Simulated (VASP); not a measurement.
A run of VASP 6.6.1 is set up as follows.

The input INCAR:

```
SYSTEM = Hf3H8
PREC = Accurate
ENCUT = 520
EDIFF = 1E-6
ISMEAR = 0
SIGMA = 0.2
LREAL = .False.
LASPH = .True.
NELM = 60
ALGO = Normal
ISIF = 2
LWAVE = .False.
LCHARG = .False.
GGA = PE
NBANDS = 30
```

Contents of KPOINTS:

```
regular mesh
0
Gamma
  6 6 6
  0 0 0
```

Contents of POSCAR:

```
Hf3H8
1.0
    4.6565902812     -0.0002286557      0.0003471658
   -0.0002267008      4.6562821440     -0.0002619210
    0.0003418327     -0.0002565421      4.6556648848
Hf H
3 8
Direct
    0.5000120454      0.0000025315      0.0000019254
   -0.0000053878      0.5000185002     -0.0000035981
    0.0000000783      0.0000065957      0.5000120438
    0.7454132938      0.7454421261      0.7454276522
    0.2545686376      0.2545622656      0.7454204517
    0.2546150506      0.7453710391      0.2546318507
    0.7454559844      0.2545167054      0.2545273473
    0.7453946721      0.7454074676      0.2546181874
    0.2545821021      0.2545798695      0.2545654741
    0.7453492116      0.2546730499      0.7453704990
    0.2546143119      0.7454198496      0.7454281665
```

Potentials or basis: VASP PAW PBE potentials, release 64 (Hf_pv, H).

The run is started by

```console
$ cat potpaw_PBE.64/Hf_pv/POTCAR potpaw_PBE.64/H/POTCAR > POTCAR
$ mpirun -np 1 vasp_std > vasp.out
```

**Question.** What does it give for the pressure?

**Answer.** -0.7 GPa.

**Question.** Predict the largest force.

**Answer.** 0.014 eV/Å.

Forces on the atoms (eV/Å):
```
Hf  -0.001  0.000  0.000
Hf   0.001 -0.001  0.000
Hf   0.000  0.000  0.000
H    0.008  0.006  0.008
H   -0.006 -0.008  0.008
H   -0.008  0.008 -0.008
H    0.008 -0.007 -0.006
H    0.007  0.008 -0.008
H   -0.008 -0.006 -0.008
H    0.008 -0.009  0.008
H   -0.009  0.008  0.006
```

Time and hardware: the PBE single point behind this (11 atoms in its input) took 5.4 min of wall time on one MPI rank of Intel Xeon 8259CL. The host was shared, so the time is rough.
